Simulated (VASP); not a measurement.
Runs of VASP 6.6.1 on SiRu. The structure is that of space group Pm-3m (No. 221), or close to it. The cells are those of the table. 

```tsv
level	potentials or basis	cell	gap on the mesh (eV)	pressure (GPa)
LDA	VASP PAW LDA potentials, release 64 (Ru_pv, Si)	a = 2.935 Å, 2 atoms	none	-10.5
PBEsol	VASP PAW PBE potentials, release 64 (Ru_pv, Si)	a = 2.935 Å, 2 atoms	none	(b)
PBEsol	VASP PAW PBE potentials, release 64 (Ru_pv, Si)	a = 2.897 Å, 2 atoms	none	(a)
PBEsol	VASP PAW PBE potentials, release 64 (Ru_pv, Si)	a = 2.954 Å, 2 atoms	none	-11.1
LDA	VASP PAW LDA potentials, release 64 (Ru_pv, Si)	a = 2.857 Å, 2 atoms	none	13.4
```

Alike in all rows: task single point; no spin polarisation; k mesh 9 × 9 × 9; cutoff (eV) 500; smearing fermi-dirac 0.05 eV.

Q: Estimate the missing entries.

A: (a) 4.6; (b) -6.4.

Caveats: the cell stands under tension (at least some runs); the PAW data sets were made with another functional, which shifts forces and pressure a little (at least some runs); the cell stands under pressure (at least some runs).

A k mesh can miss the band edges, and the runs leave out spin-orbit coupling on Ru.

A gap of «none» marks levels without a gap at the run's occupations.

Wall times with 2 atoms in the input: LDA single point (2 runs), 13 s each; PBEsol single point (3 runs), 14 to 15 s each. They ran on one MPI rank of AMD EPYC 7R43 (Zen 3). Launch command: `mpirun -np 1 vasp_std > vasp.out`. The times give a sense of scale, and aren't a controlled comparison. The hosts were shared with other jobs, which can slow a run.
